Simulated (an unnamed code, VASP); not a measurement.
**Ga4As3N in VASP and in the unnamed code**

```
Ga As N
1.0
     3.66655    0.00000    0.00000
     0.00000    3.66655    0.00000
     0.00000    0.00000   11.07741
Ga As N
4 3 1
Cartesian
  0.0000 0.0000 1.9318
  1.8333 1.8333 5.5387
  0.0000 0.0000 9.1456
  1.8333 1.8333 0.0000
  1.8333 1.8333 2.5160
  0.0000 0.0000 5.5387
  1.8333 1.8333 8.5615
  0.0000 0.0000 0.0000
```

Alike in both runs: functional PBE; k mesh 4 × 4 × 2; occupations gaussian, width 0.1 eV; no spin polarisation.

The unnamed code relaxed the structure, and its values are those at the end. VASP's run is a single point on that final structure, the one shown.

|  | VASP | unnamed code |
| --- | --- | --- |
| version | VASP 6.6.1 | unnamed code |
| potentials or method | VASP PAW PBE potentials, release 64 (Ga_d, As, N) | scalar-relativistic, plane waves, PAW |
| plane-wave cutoff (eV) | 520 | 420 |
| valence electrons in the cell | 72 | 102 |

|  | VASP | unnamed code | unnamed code less VASP |
| --- | --- | --- | --- |
| gap on the k mesh at the Fermi level (eV) | none | none | - |
| pressure (GPa) | 0.1 | -0.1 | -0.17 |
| rms of the force components (eV/Å) | 0.013 | 0.007 | -0.0062 |

A gap of «none» marks a metal or a gap that the smearing closes. With one functional, cell and mesh, what is left measures potentials, basis and numerics. VASP's potentials hold 72 valence electrons a cell and the unnamed code's 102, so a difference there can come from the potentials and not from the codes.

The k mesh is coarse, so the values compare programs but aren't converged.

How long it took:

|  | VASP | unnamed code |
| --- | --- | --- |
| wall time | not given | 53 s |
| run on | 1 core | 1 thread |
| processor | Intel Xeon 8259CL | Intel Xeon Platinum 8488C (Sapphire Rapids) |
| launch command | `mpirun -np 1 vasp_std > vasp.out` | `dft run input.yaml --threads 1 --pin off --max-ram 2560MiB --backend cpu --events-out ev --progress --plain --runs-dir out` |

Each time is that of a single run on a host shared with other jobs, which can slow it. The unnamed code's time covers its whole relaxation, of 9 steps. The unnamed code was a development build. These times show the scale of the cost.
